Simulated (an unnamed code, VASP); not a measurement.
**Two plane-wave programs on Na**

```
CELL_PARAMETERS angstrom
3.70323 0.00000 0.00000
-1.85162 3.20709 0.00000
0.00000 0.00000 6.60255
ATOMIC_POSITIONS crystal
Na 0.33333 0.66667 0.25000
Na 0.66667 0.33333 0.75000
```

Alike in both runs: task single point; functional PBE; k mesh 15 × 15 × 6; occupations gaussian, width 0.1 eV; no spin polarisation.

|  | VASP | unnamed code |
| --- | --- | --- |
| version | VASP 6.6.1 | unnamed code |
| potentials or method | VASP PAW PBE potentials, release 64 (Na_pv) | scalar-relativistic, plane waves, PAW |
| plane-wave cutoff (eV) | 520 | 420 |
| valence electrons in the cell | 14 | 18 |

```tsv
	VASP	unnamed code	unnamed code less VASP
gap on the k mesh at the Fermi level (eV)	none	none	-
pressure (GPa)	-0.3	-0.4	-0.01
traceless stress, the component that is largest in VASP (GPa)	-0.67	-0.67	+0.004
```

A gap of «none» marks a metal or a gap that the smearing closes. VASP's potentials hold 14 valence electrons a cell and the unnamed code's 18, so a difference there can come from the potentials and not from the codes.

How long it took:

|  | VASP | unnamed code |
| --- | --- | --- |
| wall time | not given | 12 s |
| run on | 1 core | 1 thread |
| processor | Intel Xeon Platinum 8375C (Ice Lake) | not recorded |
| launch command | `mpirun -np 1 vasp_std > vasp.out` | `dft run input.yaml --threads 1 --pin off --max-ram 1331MiB --backend cpu --events-out ev --progress --plain --runs-dir out` |

Each time is that of a single run on a host shared with other jobs, which can slow it. A time includes anything else that the run computed. The unnamed code was a development build. These times show the scale of the cost.
